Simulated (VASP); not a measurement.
The system is CsSc2.

```
Cs Sc
1.0
     6.10655    0.00000    0.00000
    -3.05328    5.28843    0.00000
     0.00000    0.00000    3.33417
Cs Sc
1 2
Direct
  0.00000 0.00000 0.00000
  0.33333 0.66667 0.50000
  0.66667 0.33333 0.50000
```

* Program: VASP 6.6.1
* Task: relaxation of cell and atoms
* Functional: PBE
* Potentials or basis: VASP PAW PBE potentials, release 64 (Cs_sv, Sc_sv)
* Cutoff: 500 eV
* k mesh: 3 × 3 × 6
* Occupations: gaussian, width 0.1 eV
* Spin: no spin polarisation

At the start: pressure -0.3 GPa; volume 35.89 Å³/atom.

Q: Where does the relaxation end?

A: Over 3 steps the energy falls by 2.2 meV/atom and the volume is 35.17 Å³/atom (-2.0 %); space group P6/mmm (No. 191, to 0.1 Å) before and after.

The path:
```tsv
step	energy change (eV)	largest force (eV/Å)	pressure (GPa)	volume (Å³)
1	0.0000	0.0000	-0.32	107.67
2	-0.0050	0.0000	-0.18	106.56
3	-0.0067	0.0000	-0.03	105.50
```

Final structure:
```xyz
3
Lattice="6.0255 0.0000 0.0000 -3.0128 5.2183 0.0000 0.0000 0.0000 3.3554" Properties=species:S:1:pos:R:3 pbc="T T T"
Cs   -3.0128    5.2183    0.0000
Sc    0.0000    3.4788    1.6777
Sc    3.0128    1.7394    1.6777
```

Caveat: the k points lie up to 0.40 Å⁻¹ apart in the final cell, too coarse for converged energies and pressures of a metal.

Timing: the PBE cell relaxation behind this (3 atoms in its input) took 60 s on one MPI rank of Intel Xeon 8481C. The command was `mpirun -np 1 vasp_std > vasp.out`. The host was shared, so the time is rough.
